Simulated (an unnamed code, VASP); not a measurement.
# One calculation of CuO, two programs

```
CELL_PARAMETERS angstrom
1.97106 -2.13201 0.00000
1.97106 2.13201 0.00000
0.00000 0.00000 5.15593
ATOMIC_POSITIONS crystal
Cu 0.50000 0.00000 0.00000
Cu 0.00000 0.50000 0.50000
O 0.50000 0.50000 0.25000
O 0.50000 0.50000 0.75000
```

Alike in both runs: functional PBE; k mesh 8 × 8 × 5; occupations fermi-dirac, width 0.05 eV; no spin polarisation.

```csv
,VASP,unnamed code
version,VASP 6.6.1,unnamed code
potentials or method,"VASP PAW PBE potentials, release 64 (Cu_sv_GW, O)",unnamed-code PAW
plane-wave cutoff (eV),820,420
valence electrons in the cell,50,50
task,single point,band structure
```

VASP gave:

- gap on the k mesh at the Fermi level (eV): none
- pressure (GPa): 3.6
- traceless stress, the component that is largest in VASP (GPa): 0.60

Problem. Estimate the unnamed code's values.

Solution. gap on the k mesh at the Fermi level (eV): none; pressure (GPa): 4.3; traceless stress, the component that is largest in VASP (GPa): 0.64.

A gap of «none» marks a metal or a gap that the smearing closes.

Run times:

- unnamed code: 5.7 s of wall time on 2 threads of an Arm Neoverse V1, started by `dft run input.yaml --threads 2 --pin off --max-ram 5632MiB --backend cpu --events-out ev --progress --plain --runs-dir out`.

Each run was timed once on a shared host, so it is rough. A run may also have computed things that aren't shown. The unnamed code was a development build. These times show the scale of the cost.
